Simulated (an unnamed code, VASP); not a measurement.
# Si: VASP beside the unnamed code

File INCAR:

```
PREC = Accurate ; ENCUT = 500
EDIFF = 1E-6 ; ISMEAR = -1
SIGMA = 0.1 ; LREAL = False
LASPH = True ; NELM = 120
ALGO = Normal ; ISIF = 2
LWAVE = False ; LCHARG = True
GGA = RP ; LELF = True
LVHAR = True ; NBANDS = 16
GGA_COMPAT = False
```

File KPOINTS:

```
regular mesh
0
Gamma
  8 8 4
```

The input POSCAR:

```
Si
1.0
    3.8313174600      0.0000000000      0.0000000000
   -1.9156587300      3.3180182500      0.0000000000
    0.0000000000      0.0000000000      6.3326220000
Si
4
Direct
    0.3333333333      0.6666666667      0.0630095000
    0.6666666667      0.3333333333      0.5630095000
    0.3333333333      0.6666666667      0.4369905000
    0.6666666667      0.3333333333      0.9369905000
```

Input for the unnamed code:

```yaml
crystal:
  lattice:
    - [3.83131746, 0.0, 0.0]
    - [-1.91565873, 3.31801825, 0.0]
    - [0.0, 0.0, 6.332622]
  atoms:
    - { symbol: Si, position: [0.3333333333333333, 0.6666666666666666, 0.0630095] }
    - { symbol: Si, position: [0.6666666666666666, 0.3333333333333333, 0.5630095] }
    - { symbol: Si, position: [0.3333333333333333, 0.6666666666666666, 0.4369905] }
    - { symbol: Si, position: [0.6666666666666666, 0.3333333333333333, 0.9369905] }
kpoints:
  mp_grid:
    grid: [8, 8, 4]
hamiltonian:
  xc: rpbe
scf:
  occupations:
    method: fermi_dirac
    width: 0.1
output:
  forces: true
  stress: true
```

Alike in both runs: task single point; functional RPBE; k mesh 8 × 8 × 4; occupations fermi-dirac, width 0.1 eV; no spin polarisation.

```csv
,VASP,unnamed code
version,VASP 6.6.1,unnamed code
potentials or method,"VASP PAW PBE potentials, release 64 (Si), cutoff 500 eV","plane waves, PAW"
valence electrons in the cell,16,16
```

|  | VASP | unnamed code | unnamed code less VASP |
| --- | --- | --- | --- |
| pressure (GPa) | 2.8 | 3.0 | +0.25 |
| traceless stress, the component that is largest in VASP (GPa) | -0.07 | -0.07 | +0.006 |

VASP's potentials were made for PBE, not for RPBE. The functional is the same, so the differences come from potentials, cutoffs and numerics.
